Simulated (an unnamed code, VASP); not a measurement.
# Two plane-wave programs on CaBrCl

File INCAR:

```
PREC = Accurate
ENCUT = 400
EDIFF = 1E-6
ISMEAR = 0
SIGMA = 0.01
LREAL = F
LASPH = T
NELM = 120
ALGO = Normal
ISIF = 2
LWAVE = F
LCHARG = F
LDIPOL = T
IDIPOL = 3
DIPOL = 0.5 0.5 0.291
GGA = PE
NBANDS = 19
GGA_COMPAT = F
NELMDL = -8
```

KPOINTS

```
regular mesh
0
Gamma
  12 12 1
```

POSCAR

```
CaBrCl
1.0
    3.9926951618      0.0000000000      0.0000000000
   -1.9963475809      3.4577754397      0.0000000000
    0.0000000000      0.0000000000     30.9238545568
Ca Cl Br
1 1 1
Direct
    0.3333333333      0.6666666667      0.2934376500
    0.6666666667      0.3333333333      0.3441817188
    0.6666666667      0.3333333333      0.2354930031
```

Input for the unnamed code:

```yaml
crystal:
  lattice:
    - [3.9926951618, 0.0, 0.0]
    - [-1.9963475809, 3.4577754397, 0.0]
    - [0.0, 0.0, 30.9238545568]
  atoms:
    - { symbol: Ca, position: [0.3333333333, 0.6666666667, 0.29343765] }
    - { symbol: Cl, position: [0.6666666667, 0.3333333333, 0.3441817188] }
    - { symbol: Br, position: [0.6666666667, 0.3333333333, 0.2354930031] }
  periodic: [true, true, false]
kpoints:
  mp_grid: { grid: [12, 12, 1] }
  band_path:
    path:
      - [0.0, 0.0, 0.0]
      - [0.5, 0.0, 0.0]
      - [0.3333333333, 0.3333333333, 0.0]
      - [0.0, 0.5, 0.0]
    npoints: 1
hamiltonian:
  xc: pbe
scf:
  occupations: { method: fixed }
  n_extra_bands: 4
output:
  forces: true
  stress: true
  eigenvalues: true
```

Alike in both runs: task single point; functional PBE; k mesh 12 × 12 × 1; no spin polarisation.

|  | VASP | unnamed code |
| --- | --- | --- |
| version | VASP 6.6.1 | unnamed code |
| potentials or method | VASP PAW PBE potentials, release 64 (Ca_sv, Cl, Br) | plane waves, PAW |
| plane-wave cutoff (eV) | 400 | 420 |
| occupations | gaussian, width 0.01 eV | fixed |
| valence electrons in the cell | 24 | 24 |

The unnamed code gave:

- gap on the k mesh at the Fermi level (eV): 4.26
- rms of the force components (eV/Å): 0.032

**Question.** Which values does VASP return?

**Answer.** gap on the k mesh at the Fermi level (eV): 4.27; rms of the force components (eV/Å): 0.040.

Atom by atom the forces differ by 0.009 eV/Å (rms over components).

Run times:

|  | unnamed code | VASP |
| --- | --- | --- |
| wall time | 10 s | not given |
| run on | 2 threads | 1 core |
| processor | Arm Neoverse V1 | AMD EPYC 7R43 (Zen 3) |
| launch command | `dft run input.yaml --threads 2 --pin off --max-ram 2764MiB --backend cpu --events-out ev --progress --plain --runs-dir out` | `mpirun -np 1 vasp_std > vasp.out` |

Each run was timed once on a host shared with other jobs, which can slow it. A run may also have computed things that aren't shown. The unnamed code was a development build.
